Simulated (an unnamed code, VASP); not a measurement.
# InSe8 in VASP and in the unnamed code

```xyz
9
Lattice="7.7416 0.0000 0.0000 -3.8708 6.7044 0.0000 0.0000 0.0000 4.3733" Properties=species:S:1:pos:R:3 pbc="T T T"
In    0.0000    0.0000    2.1866
Se    1.9354    1.1174    0.6361
Se    0.0000    4.4696    0.6361
Se    5.8062    1.1174    0.6361
Se    3.8708    4.4696    0.6361
Se    0.0000    2.2348    3.7372
Se   -1.9354    5.5870    3.7372
Se    3.8708    2.2348    3.7372
Se    1.9354    5.5870    3.7372
```

Alike in both runs: task relaxation of cell and atoms; functional PBE; dispersion D3(BJ); k mesh 3 × 3 × 4; occupations gaussian, width 0.1 eV; no spin polarisation.

|  | VASP | unnamed code |
| --- | --- | --- |
| version | VASP 6.6.1 | unnamed code |
| potentials or method | VASP PAW PBE potentials, release 64 (In_d, Se), cutoff 600 eV | scalar-relativistic, plane waves, PAW |
| valence electrons in the cell | 61 | 141 |

|  | VASP | unnamed code | unnamed code less VASP |
| --- | --- | --- | --- |
| gap on the k mesh at the Fermi level, each at its own relaxed structure (eV) | none | none | - |
| relaxed volume (Å³/atom) | 29.22 | 23.61 | -5.611 |
| relaxed length of the cell vector where the two differ most in proportion (Å) | 8.572 | 7.271 | -1.3010 |

A gap of «none» marks a metal or a gap that the smearing closes. One of these differences is far larger than is usual between the two programs; its cause wasn't traced. VASP's potentials hold 61 valence electrons a cell and the unnamed code's 141, so a difference there can come from the potentials and not from the codes.

Noted on VASP's run: the volume moved by over 15 %.

How long it took:

- unnamed code: 170 s of wall time on 1 thread of an Arm Neoverse V2, started by `dft run input.yaml --threads 1 --pin off --max-ram 2560MiB --backend cpu --events-out ev --progress --plain --runs-dir out`.

Each run was timed once on a host shared with other jobs, which can slow it. The unnamed code's time covers its whole relaxation, of 13 steps. The unnamed code was a development build.
